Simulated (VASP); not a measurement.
CoSi2:

```
CELL_PARAMETERS angstrom
0.00000 2.68500 2.68500
2.68500 0.00000 2.68500
2.68500 2.68500 0.00000
ATOMIC_POSITIONS crystal
Co 0.00000 0.00000 0.00000
Si 0.25000 0.25000 0.25000
Si 0.75000 0.75000 0.75000
```

```yaml
Program: VASP 6.6.1
Task: relaxation of cell and atoms
Functional: PBEsol
Potentials_or_basis: VASP PAW PBE potentials, release 64 (Co, Si)
Cutoff: 600 eV
k_mesh: 12 × 12 × 12
Occupations: gaussian, width 0.05 eV
Spin: no spin polarisation
```

At the start: pressure -5.9 GPa; volume 12.90 Å³/atom.

**Question.** Where does the relaxation end?

**Answer.** Over 3 steps the energy falls by 7.6 meV/atom and the volume is 12.50 Å³/atom (-3.1 %); space group Fm-3m (No. 225, to 0.1 Å) before and after.

Step by step:
```tsv
step	energy change (eV)	largest force (eV/Å)	pressure (GPa)	volume (Å³)
1	0.0000	0.0000	-5.86	38.71
2	0.0093	0.0000	7.77	36.13
3	-0.0229	0.0000	-0.06	37.50
```

Final structure:
```
Co Si
1.0
     0.00000    2.65675    2.65675
     2.65675    0.00000    2.65675
     2.65675    2.65675    0.00000
Co Si
1 2
Direct
  0.00000 0.00000 0.00000
  0.25000 0.25000 0.25000
  0.75000 0.75000 0.75000
```

Caveat: the PAW data sets were made with another functional, which shifts forces and pressure a little; the run has no spin polarisation.

Run time: the PBEsol cell relaxation behind this (3 atoms in its input) needed 2.5 min (wall time) on one MPI rank of Intel Xeon 8259CL. Launch command: `mpirun -np 1 vasp_std > vasp.out`. The host was shared with other jobs, which can slow a run.
